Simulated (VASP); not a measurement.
Input of a VASP 6.6.1 run:

Contents of INCAR:

```
ALGO = Normal
EDIFF = 1E-6
ENCUT = 520
GGA = PE
ISIF = 2
ISMEAR = 0
ISPIN = 2
LASPH = True
LCHARG = False
LMAXMIX = 4
LORBIT = 11
LREAL = False
LWAVE = False
MAGMOM = 0.5 0.5
NBANDS = 22
NELM = 150
PREC = Accurate
SIGMA = 0.05
```

KPOINTS

```
k-points
0
Gamma
  1 1 12
```

Contents of POSCAR:

```
Au
1.0
    9.0000000000      0.0000000000      0.0000000000
    0.0000000000      9.3000000000      0.0000000000
    0.0000000000      0.0000000000      5.2924142042
Au
2
Direct
    0.5000000000      0.5000000000      0.0000000000
    0.5000000000      0.5000000000      0.4650000000
```

Potentials or basis: VASP PAW PBE potentials, release 64 (Au).

The run is started by

```sh
$ cat potpaw_PBE.64/Au/POTCAR > POTCAR
$ mpirun -np 1 vasp_std > vasp.out
```

Q: Predict the net moment.

A: 0.00 μB per cell.

Q: Predict the largest force.

A: 1.870 eV/Å.

Forces in eV/Å, atoms in the order of the input:
```
Au   0.000  0.000 -1.870
Au   0.000  0.000  1.870
```

The PBE single point behind this (2 atoms in its input) took 2.2 min (wall time) on one MPI rank of Intel Xeon 6975P-C (Granite Rapids). The host was shared with other jobs, which can slow a run.
